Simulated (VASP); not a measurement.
InSb3, 4 atoms in the cell. It takes space group Fm-3m (No. 225, cubic). The conventional cell has a = 7.589 Å, b = 7.589 Å, c = 7.589 Å, α = 90.00°, β = 90.00°, γ = 90.00°. Sb (site symmetry m-3m) has 8 Sb at 3.29 Å and 6 In at 3.79 Å within 4.3 Å. Within 4.3 Å of Sb (site symmetry -43m) lie 4 In at 3.29 Å and 10 Sb at 3.29 to 3.79 Å. In (site symmetry m-3m) has 14 Sb at 3.29 to 3.79 Å within 4.3 Å. 

| Item | Value |
| --- | --- |
| Program | VASP 6.6.1 |
| Task | single point |
| Functional | r2SCAN |
| Potentials or basis | VASP PAW PBE potentials, release 64 (Sb, In_d) |
| Cutoff | 550 eV |
| k mesh | 6 × 6 × 6 |
| Occupations | fermi-dirac, width 0.05 eV |
| Spin | no spin polarisation |
| Dipole correction | no |
| Further INCAR settings | ALGO = Normal; EDIFF = 1e-06; NBANDS = 22 |

Potentials or basis: VASP PAW PBE potentials, release 64 (Sb, In_d).

The run is started by

```console
$ cat potpaw_PBE.64/Sb/POTCAR potpaw_PBE.64/In_d/POTCAR > POTCAR
$ cp INCAR.step1 INCAR
$ mpirun -np 1 vasp_std > vasp.out
$ cp INCAR.step2 INCAR
$ mpirun -np 1 vasp_std > vasp.out
```

Hardware: 1 thread of Intel(R) Xeon(R) Platinum 8259CL CPU @ 2.50GHz (Skylake/Cascade Lake), with other jobs on the host.

Question: Estimate the wall time of this run.

Answer: Wall time 2.4 min on 1 thread of Intel(R) Xeon(R) Platinum 8259CL CPU @ 2.50GHz (Skylake/Cascade Lake) (shared host), peak memory 0.3 GiB. Counts: k points 16.
